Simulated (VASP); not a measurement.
## Zn: relaxation of cell and atoms with PBE

Zn:

```
Zn
1.0
     2.61093    0.00000    0.00000
    -1.30546    2.26113    0.00000
     0.00000    0.00000    4.22970
Zn
2
Direct
  0.33333 0.66667 0.25000
  0.66667 0.33333 0.75000
```

* Program: VASP 6.6.1
* Task: relaxation of cell and atoms
* Functional: PBE
* Potentials or basis: VASP PAW PBE potentials, release 64 (Zn)
* Cutoff: 600 eV
* k mesh: 17 × 17 × 9
* Occupations: fermi-dirac, width 0.08 eV
* Spin: no spin polarisation
* Target pressure: 22 GPa
* Dipole correction: no
* Further INCAR settings: ALGO = Normal; EDIFF = 1e-07; IBRION = 2; EDIFFG = -0.005; NSW = 60; ISIF = 3

- Relaxed volume: 12.46 Å³/atom
- Relaxed cell: a = 2.565 Å, b = 2.565 Å, c = 4.374 Å, α = 90.00°, β = 90.00°, γ = 120.00°
- Space group after relaxing (to 0.1 Å): P6_3/mmc (No. 194)
- Energy change on relaxing (the run minimises the enthalpy): -3.3 meV/atom
- Ionic steps: 13
- Pressure after relaxing: 22.0 GPa
- Band gap on the k mesh: zero (bands 12 and 13 overlap by 3.44 eV)

Step by step:
```csv
step,energy change (eV),largest force (eV/Å),pressure (GPa),volume (Å³)
1,0.0000,0.0000,21.53,24.97
2,0.0147,0.0000,22.47,24.84
3,0.0671,0.0000,25.63,24.43
4,0.0455,0.0000,24.37,24.58
5,0.0515,0.0000,24.76,24.54
6,0.0485,0.0000,24.63,24.55
7,0.0407,0.0000,24.44,24.60
8,0.0378,0.0000,24.36,24.62
9,0.0254,0.0000,23.73,24.70
10,-0.0072,0.0000,22.01,24.93
11,-0.0064,0.0000,22.06,24.92
12,-0.0065,0.0000,22.08,24.92
13,-0.0067,0.0000,22.02,24.93
```

Final structure:
```cif
data_structure
_symmetry_space_group_name_H-M 'P 1'
_symmetry_Int_Tables_number 1
_cell_length_a 2.5651
_cell_length_b 2.5651
_cell_length_c 4.3741
_cell_angle_alpha 90.000
_cell_angle_beta 90.000
_cell_angle_gamma 120.000
_cell_volume 24.93
loop_
_atom_site_label
_atom_site_type_symbol
_atom_site_fract_x
_atom_site_fract_y
_atom_site_fract_z
_atom_site_occupancy
Zn1 Zn 0.33333 0.66667 0.25000 1
Zn2 Zn 0.66667 0.33333 0.75000 1
```

Levels at points of the mesh, in eV from the Fermi level:
| k point | band 9 | band 10 | band 11 | band 12 | band 13 | band 14 | band 15 | band 16 |
| --- | --- | --- | --- | --- | --- | --- | --- | --- |
| (0.00, 0.00, 0.00) | -8.08 | -7.65 | -7.65 | -4.41 | -1.91 | 18.05 | 18.05 | 19.22 |

Run time: 7.9 min on 1 thread of Intel Xeon 8259CL, with other jobs on the host, peak memory 0.21 GiB.

Caveat: the cell is relaxed towards a set pressure, so the run minimises the enthalpy, not the energy.
